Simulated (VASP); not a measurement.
# AlN: vibrations by perturbation theory with LDA

AlN:

```
CELL_PARAMETERS angstrom
3.08876 0.00000 0.00000
-1.54438 2.67495 0.00000
0.00000 0.00000 4.94250
ATOMIC_POSITIONS crystal
Al 0.66667 0.33333 0.49898
Al 0.33333 0.66667 0.99898
N 0.66667 0.33333 0.88102
N 0.33333 0.66667 0.38102
```

| Quantity | Value |
| --- | --- |
| Program | VASP 6.6.1 |
| Task | vibrations by perturbation theory |
| Functional | LDA |
| Potentials or basis | VASP PAW LDA potentials, release 64 (Al, N) |
| Cutoff | 600 eV |
| k mesh | 6 × 6 × 4 |
| Occupations | gaussian, width 0.01 eV |
| Spin | no spin polarisation |
| Dipole correction | no |
| Further INCAR settings | ALGO = Normal; EDIFF = 1e-08; IBRION = 8; NSW = 1 |

```
Electronic dielectric tensor (diagonal)                 : 4.45, 4.45, 4.62
Born charges (mean of the diagonal)                     : Al +2.57; N -2.57 e
Highest phonon frequency at Γ, LO-TO splitting left out : 735 cm⁻¹
```

Phonon frequencies in cm⁻¹ (negative: imaginary):
```csv
q point,frequencies
"(0.000, 0.000, 0.000)",0 0 0 239 239 555 626 674 674 685 685 735
```

Electronic dielectric tensor:
```
4.45 0.00 0.00
0.00 4.45 0.00
0.00 0.00 4.62
```

Born effective charge tensors (e):
atom 1, Al
```
2.52 0.00 0.00
0.00 2.52 0.00
0.00 0.00 2.67
```
atom 2, Al
```
2.52 0.00 0.00
0.00 2.52 0.00
0.00 0.00 2.67
```
atom 3, N
```
-2.52  0.00  0.00
 0.00 -2.52  0.00
 0.00  0.00 -2.67
```
atom 4, N
```
-2.52  0.00  0.00
 0.00 -2.52  0.00
 0.00  0.00 -2.67
```

Run time: 8.2 min on 1 thread of Intel Xeon 8481C, with other jobs on the host, peak memory 0.27 GiB.

Caveat: the k points lie up to 0.39 Å⁻¹ apart.
